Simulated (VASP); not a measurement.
# RaSbPt (P-6m2) in VASP: a series of runs, part 2 of 2

VASP 6.6.1. Earlier steps stand in the parts before.

### 5 Single point, PBE (30.53 Å³/atom)

This run uses another cell than the first one, of 30.53 Å³/atom.

INCAR

```
SYSTEM = RaSbPt
PREC = Accurate
ENCUT = 500
EDIFF = 1E-6
ISMEAR = 0
SIGMA = 0.05
LREAL = .False.
LASPH = .True.
NELM = 120
ALGO = Normal
ISIF = 2
LWAVE = .False.
LCHARG = .False.
GGA = PE
NBANDS = 20
GGA_COMPAT = .False.
```

KPOINTS

```
regular mesh
0
Gamma
  8 8 8
  0 0 0
```

POSCAR

```
RaSbPt
1.0
    4.5862037038      0.0000000000      0.0000000000
   -2.2931018519      3.9717689144      0.0000000000
    0.0000000000      0.0000000000      5.0288500155
Ra Pt Sb
1 1 1
Direct
    0.0000000000      0.0000000000      0.0000000000
    0.3333333333      0.6666666667      0.5000000000
    0.6666666667      0.3333333333      0.5000000000
```

Potentials or basis: VASP PAW PBE potentials, release 64 (Ra_sv, Pt, Sb).

The run is started by

```sh
$ cat potpaw_PBE.64/Ra_sv/POTCAR potpaw_PBE.64/Pt/POTCAR potpaw_PBE.64/Sb/POTCAR > POTCAR
$ mpirun -np 1 vasp_std > vasp.out
```

OUTCAR:

```text
SYSTEM = RaSbPt
   PREC = Accurate
   ENCUT = 500
   EDIFF = 1E-6
   ISMEAR = 0
   LREAL = .False.
   LASPH = .True.
   NELM = 120
   ISIF = 2
   GGA = PE

 ion  position               nearest neighbor table
   1  0.000  0.000  0.000-   3 3.65   3 3.65   3 3.65   3 3.65   3 3.65   3 3.65
   2  0.333  0.667  0.500-   3 2.65   3 2.65   3 2.65
   3  0.667  0.333  0.500-   2 2.65   2 2.65   2 2.65   1 3.65   1 3.65   1 3.65   1 3.65   1 3.65
                             1 3.65

  LATTYP: Found a hexagonal cell.
 ALAT       =     4.5862037038
 C/A-ratio  =     1.0965169321

  Lattice vectors:

 A1 = (   4.5862037038,   0.0000000000,   0.0000000000)
 A2 = (  -2.2931018519,   3.9717689144,   0.0000000000)
 A3 = (   0.0000000000,   0.0000000000,   5.0288500155)

Analysis of symmetry for initial positions (statically):
=====================================================================
 Subroutine PRICEL returns:
 Original cell was already a primitive cell.

 Routine SETGRP: Setting up the symmetry group for a
 hexagonal supercell.

[... 158 lines left out ...]

 number of electron      25.0000001 magnetization

 Free energy of the ion-electron system (eV)
  ---------------------------------------------------
  ext. energy  EPLUGINS =         0.00000000
  ---------------------------------------------------
  free energy    TOTEN  =       -14.08484326 eV

  energy without entropy =      -14.08087599  energy(sigma->0) =      -14.08285962

 E-fermi :   5.9109     XC(G=0):  -9.8752

 val. band max:        5.9099841613   @ k =   0.3750   0.0000   0.0000
 cond. band min:       5.9202365776   @ k =   0.2500   0.2500   0.1250
 fundamental gap:      0.0102524163
 Fermi energy:         5.9109196594

 k-point     1 :       0.0000    0.0000    0.0000
  band No.  band energies     occupation
      1     -23.4325      2.00000
      2      -5.3042      2.00000
      3      -5.1087      2.00000
      4      -5.1087      2.00000
      5      -4.0988      2.00000
      6       1.8834      2.00000
[... 541 lines left out ...]
     19      12.2731      0.00000
     20      12.7870      0.00000

 [... further k-points ...]
[... 5 lines left out ...]
  --------------------------------------------------------------------------------------
  -------------------------------------------------------------------------------------
  Total        1.3514251      1.3514251      1.3514777      0.0000000      0.0000000      0.0000000
  in kB       23.6372284     23.6372284     23.6381486      0.0000000      0.0000000      0.0000000
  external PRESSURE =      23.6375351 kB  Pullay stress =       0.0000000 kB

 VOLUME and BASIS-vectors are now :
 -----------------------------------------------------------------------------
  energy-cutoff  :      500.00
  volume of cell :       91.60
      direct lattice vectors                 reciprocal lattice vectors
     4.586203704  0.000000000  0.000000000     0.218045265  0.125888492  0.000000000
    -2.293101852  3.971768914  0.000000000     0.000000000  0.251776984  0.000000000
     0.000000000  0.000000000  5.028850015     0.000000000  0.000000000  0.198852620

 POSITION                                       TOTAL-FORCE (eV/Angst)
 -----------------------------------------------------------------------------------
      0.00000      0.00000      0.00000        -0.000000      0.000000      0.000000
     -0.00000      2.64785      2.51443        -0.000000      0.000000      0.000000
      2.29310      1.32392      2.51443         0.000000     -0.000000      0.000000
 -----------------------------------------------------------------------------------
    total drift:                               -0.000000      0.000000     -0.000000

  FREE ENERGIE OF THE ION-ELECTRON SYSTEM (eV)
  ---------------------------------------------------
  free  energy   TOTEN  =       -14.0848432567 eV

  energy  without entropy=      -14.0808759862  energy(sigma->0) =      -14.08285962
```

OSZICAR:

```text
N       E                     dE             d eps       ncg     rms          rms(c)
DAV:   1     0.164027889877E+03    0.16403E+03   -0.96664E+03  2000   0.103E+03
DAV:   2    -0.157961684830E+01   -0.16561E+03   -0.16020E+03  2576   0.222E+02
DAV:   3    -0.140045773813E+02   -0.12425E+02   -0.12280E+02  2756   0.661E+01
DAV:   4    -0.143294005055E+02   -0.32482E+00   -0.32412E+00  2952   0.112E+01
DAV:   5    -0.143377794148E+02   -0.83789E-02   -0.83776E-02  2884   0.138E+00    0.148E+01
DAV:   6    -0.141464008790E+02    0.19138E+00   -0.12118E+00  2344   0.683E+00    0.882E+00
DAV:   7    -0.141051385120E+02    0.41262E-01   -0.38588E-01  2392   0.400E+00    0.300E+00
DAV:   8    -0.140839258419E+02    0.21213E-01   -0.87254E-02  2332   0.202E+00    0.135E+00
DAV:   9    -0.140846689416E+02   -0.74310E-03   -0.60887E-03  2568   0.441E-01    0.572E-01
DAV:  10    -0.140849390720E+02   -0.27013E-03   -0.16151E-03  2256   0.225E-01    0.272E-01
DAV:  11    -0.140848422429E+02    0.96829E-04   -0.17557E-04  2432   0.848E-02    0.794E-02
DAV:  12    -0.140848402361E+02    0.20068E-05   -0.43077E-05  2364   0.329E-02    0.344E-02
DAV:  13    -0.140848436932E+02   -0.34571E-05   -0.51377E-06  2356   0.129E-02    0.248E-02
DAV:  14    -0.140848432567E+02    0.43646E-06   -0.58711E-07  1848   0.481E-03
   1 F= -.14084843E+02 E0= -.14082860E+02  d E =-.396727E-02
```

stdout:

```text
POSCAR found type information on POSCAR RaPtSb
 POSCAR found :  3 types and       3 ions
 scaLAPACK will be used
 LDA part: xc-table for (Slater+PW92), standard interpolation
 POSCAR, INCAR and KPOINTS ok, starting setup
 FFT: planning ... GRIDC
 FFT: planning ... GRID_SOFT
 FFT: planning ... GRID
 WAVECAR not read
 entering main loop
```

Wall time 2.4 min (1 thread of Intel Xeon 8259CL, shared host); peak memory 0.31 GiB.

Results:

* Free energy: -14.0848 eV
* Pressure: 2.4 GPa
* Band gap on the k mesh: zero (an odd number of electrons rules out a gap without spin polarisation)

Levels at points of the mesh, in eV from the Fermi level:
```
           k point  band 8  band 9  band 10  band 11  band 12  band 13  band 14  band 15  band 16  band 17
(0.00, 0.00, 0.00)   -2.75   -2.32    -2.32    -0.69     0.91     1.24     1.24     1.83     4.90     4.90
(0.50, 0.00, 0.00)   -3.06   -2.51    -2.43    -2.29    -0.30    -0.09     1.58     3.20     3.91     5.01
(0.00, 0.00, 0.50)   -3.25   -2.36    -2.36    -1.93     2.01     2.01     2.05     3.05     3.65     3.65
(0.50, 0.00, 0.50)   -3.15   -2.29    -2.22    -1.99    -1.07    -0.27     1.09     3.74     5.25     6.15
```

Caveat: spin-orbit coupling is left out, which moves the levels of the heavy elements.

### 6 Single point, PBE (31.17 Å³/atom)

This run uses another cell than the first one, of 31.17 Å³/atom.

INCAR

```
PREC = Accurate ; ENCUT = 500
EDIFF = 1E-6 ; ISMEAR = 0
SIGMA = 0.05 ; LREAL = False
LASPH = True ; NELM = 120
ALGO = Normal ; ISIF = 2
LWAVE = False ; LCHARG = False
GGA = PE ; NBANDS = 20
GGA_COMPAT = False
```

KPOINTS

```
regular mesh
0
Gamma
  8 8 8
```

POSCAR

```
RaSbPt
1.0
    4.6055738313      0.0000000000      0.0000000000
   -2.3027869157      3.9885439369      0.0000000000
    0.0000000000      0.0000000000      5.0905265812
Ra Pt Sb
1 1 1
Direct
    0.0000000000      0.0000000000      0.0000000000
    0.3333333333      0.6666666667      0.5000000000
    0.6666666667      0.3333333333      0.5000000000
```

Potentials or basis: VASP PAW PBE potentials, release 64 (Ra_sv, Pt, Sb).

The run is started by

```sh
$ cat potpaw_PBE.64/Ra_sv/POTCAR potpaw_PBE.64/Pt/POTCAR potpaw_PBE.64/Sb/POTCAR > POTCAR
$ mpirun -np 1 vasp_std > vasp.out
```

Run time: 2.3 min. Hardware: 1 thread of Intel Xeon 8259CL, shared host; peak memory 0.31 GiB.

Results (log left out):

| Property | Result |
| --- | --- |
| Free energy | -14.1057 eV |
| Pressure | 1.1 GPa |
| Band gap on the k mesh | zero (an odd number of electrons rules out a gap without spin polarisation) |

Levels at points of the mesh, in eV from the Fermi level:
```tsv
k point	band 9	band 10	band 11	band 12	band 13	band 14	band 15	band 16
(0.00, 0.00, 0.00)	-2.26	-2.26	-0.73	0.92	1.27	1.27	1.74	4.86
(0.50, 0.00, 0.00)	-2.45	-2.37	-2.24	-0.29	-0.09	1.58	3.16	3.79
(0.00, 0.00, 0.50)	-2.30	-2.30	-1.90	1.98	2.01	2.01	2.99	3.61
(0.50, 0.00, 0.50)	-2.25	-2.17	-1.96	-1.01	-0.25	1.05	3.68	5.12
```

Caveat: spin-orbit coupling is left out, which moves the levels of the heavy elements.

### 7 Single point, PBE (31.81 Å³/atom)

This run uses another cell than the first one, of 31.81 Å³/atom.

INCAR

```
PREC = Accurate
ENCUT = 500
EDIFF = 1E-6
ISMEAR = 0
SIGMA = 0.05
LREAL = F
LASPH = T
NELM = 120
ALGO = Normal
ISIF = 2
LWAVE = F
LCHARG = T
GGA = PE
LELF = T
LVHAR = T
NBANDS = 20
GGA_COMPAT = F
```

KPOINTS is that of step 6.

POSCAR

```
RaSbPt
1.0
    4.6242858306      0.0000000000      0.0000000000
   -2.3121429153      4.0047490037      0.0000000000
    0.0000000000      0.0000000000      5.1524619212
Ra Pt Sb
1 1 1
Direct
    0.0000000000      0.0000000000      0.0000000000
    0.3333333333      0.6666666667      0.5000000000
    0.6666666667      0.3333333333      0.5000000000
```

Potentials or basis: VASP PAW PBE potentials, release 64 (Ra_sv, Pt, Sb).

The run is started by

```sh
$ cat potpaw_PBE.64/Ra_sv/POTCAR potpaw_PBE.64/Pt/POTCAR potpaw_PBE.64/Sb/POTCAR > POTCAR
$ mpirun -np 1 vasp_std > vasp.out
```

OUTCAR:

```text
PREC = Accurate
   ENCUT = 500
   EDIFF = 1E-6
   ISMEAR = 0
   LREAL = F
   LASPH = T
   NELM = 120
   ISIF = 2
   GGA = PE

 ion  position               nearest neighbor table
   1  0.000  0.000  0.000-   3 3.71   3 3.71   3 3.71   3 3.71   3 3.71   3 3.71
   2  0.333  0.667  0.500-   3 2.67   3 2.67   3 2.67
   3  0.667  0.333  0.500-   2 2.67   2 2.67   2 2.67   1 3.71   1 3.71   1 3.71   1 3.71   1 3.71
                             1 3.71

  LATTYP: Found a hexagonal cell.
 ALAT       =     4.6242858306
 C/A-ratio  =     1.1142178728

  Lattice vectors:

 A1 = (   4.6242858306,   0.0000000000,   0.0000000000)
 A2 = (  -2.3121429153,   4.0047490037,   0.0000000000)
 A3 = (   0.0000000000,   0.0000000000,   5.1524619212)

Analysis of symmetry for initial positions (statically):
=====================================================================
 Subroutine PRICEL returns:
 Original cell was already a primitive cell.

 Routine SETGRP: Setting up the symmetry group for a
 hexagonal supercell.

 Subroutine GETGRP returns: Found 12 space group operations
 (whereof 12 operations were pure point group operations)
 out of a pool of 24 trial point group operations.

The static configuration has the point symmetry D_3h.

Analysis of symmetry for dynamics (positions and initial velocities):
=====================================================================
 Subroutine PRICEL returns:
 Original cell was already a primitive cell.

 Routine SETGRP: Setting up the symmetry group for a
 hexagonal supercell.

 Subroutine GETGRP returns: Found 12 space group operations
 (whereof 12 operations were pure point group operations)
 out of a pool of 24 trial point group operations.

The dynamic configuration has the point symmetry D_3h.

 Subroutine INISYM returns: Found 12 space group operations
 (whereof 12 operations are pure point group operations),
[... 107 lines left out ...]
   TEBEG  =    0.0;   TEEND  =   0.0 temperature during run
   PSTRESS=    0.0 pullay stress
   NELECT =      25.0000    total number of electrons
   NUPDOWN=      -1.0000    fix difference up-down
   EMIN   =  10.00;   EMAX   =-10.00  energy-range for DOS
   EFERMI =   0.00;   METHOD = LEGACY
   ISMEAR =     0;   SIGMA  =   0.05  broadening in eV -4-tet -1-fermi 0-gaus
   EFERMI_NEDOS =   21; number of points for ismear=-14 and -15
   IALGO  =     38    algorithm
   IMIX   =      4    mixing-type and parameters
     AMIX     =   0.40;   BMIX     =  1.00
     AMIX_MAG =   1.60;   BMIX_MAG =  1.00
  volume/ion in A,a.u.               =      31.81       214.64
  Fermi-wavevector in a.u.,A,eV,Ry     =   1.047554  1.979591 14.930628  1.097370
  Thomas-Fermi vector in A             =   2.182439
   LORBIT       =      0    0 simple, 1 ext, 2 COOP (PROOUT), +10 PAW based schemes
   GGA     = PE    functional components
   LHFCALC =     F    Hartree Fock is set to
   AEXX    =    0.0000 exact exchange contribution
   IVDW    =     0    specifies the selected vdW correction
   LEPSILON=     F    determine dielectric tensor
   LRPA    =     F    only Hartree local field effects (RPA)
 non-spin polarized calculation
 Gauss-broadening in eV      SIGMA  =   0.05
  energy-cutoff  :      500.00
  volume of cell :       95.42
 maximum number of plane-waves:      2461
 NGX is ok and might be reduce to    36
   NGX = 17   NGY = 17   NGZ = 19

 number of electron      24.9999996 magnetization

 Free energy of the ion-electron system (eV)
  ---------------------------------------------------
  ext. energy  EPLUGINS =         0.00000000
  ---------------------------------------------------
  free energy    TOTEN  =       -14.11236770 eV

  energy without entropy =      -14.10910455  energy(sigma->0) =      -14.11073613

 E-fermi :   5.5567     XC(G=0):  -9.6821

 val. band max:        5.5564082305   @ k =   0.2500   0.2500   0.1250
 cond. band min:       5.5723739489   @ k =   0.3750   0.0000   0.0000
 fundamental gap:      0.0159657185
 Fermi energy:         5.5566760555

 k-point     1 :       0.0000    0.0000    0.0000
  band No.  band energies     occupation
      1     -23.9247      2.00000
      2      -5.7458      2.00000
      3      -5.5835      2.00000
      4      -5.5835      2.00000
      5      -4.3071      2.00000
      6       1.6682      2.00000
[... 541 lines left out ...]
     19      11.7096      0.00000
     20      12.1434      0.00000

 [... further k-points ...]
[... 5 lines left out ...]
  --------------------------------------------------------------------------------------
  -------------------------------------------------------------------------------------
  Total       -0.0163638     -0.0163638     -0.0041442      0.0000000     -0.0000000      0.0000000
  in kB       -0.2747638     -0.2747638     -0.0695846      0.0000000     -0.0000000      0.0000000
  external PRESSURE =      -0.2063707 kB  Pullay stress =       0.0000000 kB

 VOLUME and BASIS-vectors are now :
 -----------------------------------------------------------------------------
  energy-cutoff  :      500.00
  volume of cell :       95.42
      direct lattice vectors                 reciprocal lattice vectors
     4.624285831  0.000000000  0.000000000     0.216249608  0.124851770  0.000000000
    -2.312142915  4.004749004  0.000000000     0.000000000  0.249703539  0.000000000
     0.000000000  0.000000000  5.152461921     0.000000000  0.000000000  0.194081978

 POSITION                                       TOTAL-FORCE (eV/Angst)
 -----------------------------------------------------------------------------------
      0.00000      0.00000      0.00000        -0.000000      0.000000      0.000000
     -0.00000      2.66983      2.57623         0.000000     -0.000000      0.000000
      2.31214      1.33492      2.57623         0.000000     -0.000000      0.000000
 -----------------------------------------------------------------------------------
    total drift:                               -0.000000      0.000000     -0.000000

  FREE ENERGIE OF THE ION-ELECTRON SYSTEM (eV)
  ---------------------------------------------------
  free  energy   TOTEN  =       -14.1123676993 eV

  energy  without entropy=      -14.1091045539  energy(sigma->0) =      -14.11073613
```

stdout:

```text
POSCAR found type information on POSCAR RaPtSb
 POSCAR found :  3 types and       3 ions
 scaLAPACK will be used
 LDA part: xc-table for (Slater+PW92), standard interpolation
 POSCAR, INCAR and KPOINTS ok, starting setup
 FFT: planning ... GRIDC
 FFT: planning ... GRID_SOFT
 FFT: planning ... GRID
 WAVECAR not read
 entering main loop
```

Run time: 2.6 min. Hardware: 1 thread of Intel Xeon 8259CL, shared host; peak memory 0.31 GiB.

Results:

| Item | Value |
| --- | --- |
| Free energy | -14.1124 eV |
| Pressure | 0.0 GPa |
| Band gap on the k mesh | zero (an odd number of electrons rules out a gap without spin polarisation) |

Caveat: spin-orbit coupling is left out, which moves the levels of the heavy elements.

### 8 Summary

| task | cell | k mesh | gap on the mesh (eV) | pressure (GPa) |
| --- | --- | --- | --- | --- |
| relaxation of shape and atoms at fixed volume | relaxed from a = 4.700, b = 4.700, c = 5.517 Å, angles 90.0, 90.0, 120.0°, 3 atoms | 4 × 4 × 4 | none | -4.1 |
| relaxation of shape and atoms at fixed volume | relaxed from a = 4.872, b = 4.872, c = 5.318 Å, angles 90.0, 90.0, 120.0°, 3 atoms | 4 × 4 × 4 | none | -5.2 |
| single point | a = 4.573, b = 4.573, c = 4.980 Å, angles 90.0, 90.0, 120.0°, 3 atoms | 8 × 8 × 8 | none | 3.4 |
| single point | a = 4.586, b = 4.586, c = 5.029 Å, angles 90.0, 90.0, 120.0°, 3 atoms | 8 × 8 × 8 | none | 2.4 |
| single point | a = 4.606, b = 4.606, c = 5.091 Å, angles 90.0, 90.0, 120.0°, 3 atoms | 8 × 8 × 8 | none | 1.1 |
| single point | a = 4.624, b = 4.624, c = 5.152 Å, angles 90.0, 90.0, 120.0°, 3 atoms | 8 × 8 × 8 | none | 0.0 |

Alike in all rows: level PBE; potentials or basis VASP PAW PBE potentials, release 64 (Ra_sv, Pt, Sb); no spin polarisation; cutoff (eV) 500; smearing gaussian 0.05 eV.

Caveats: some runs use coarse meshes; spin-orbit coupling is left out, which moves the levels of the heavy elements; the cell stands under pressure (at least some runs).

Absolute energies hang on the potentials; compare differences alone.

The gap in the log of VASP goes by the Fermi energy; the results here count the filled bands.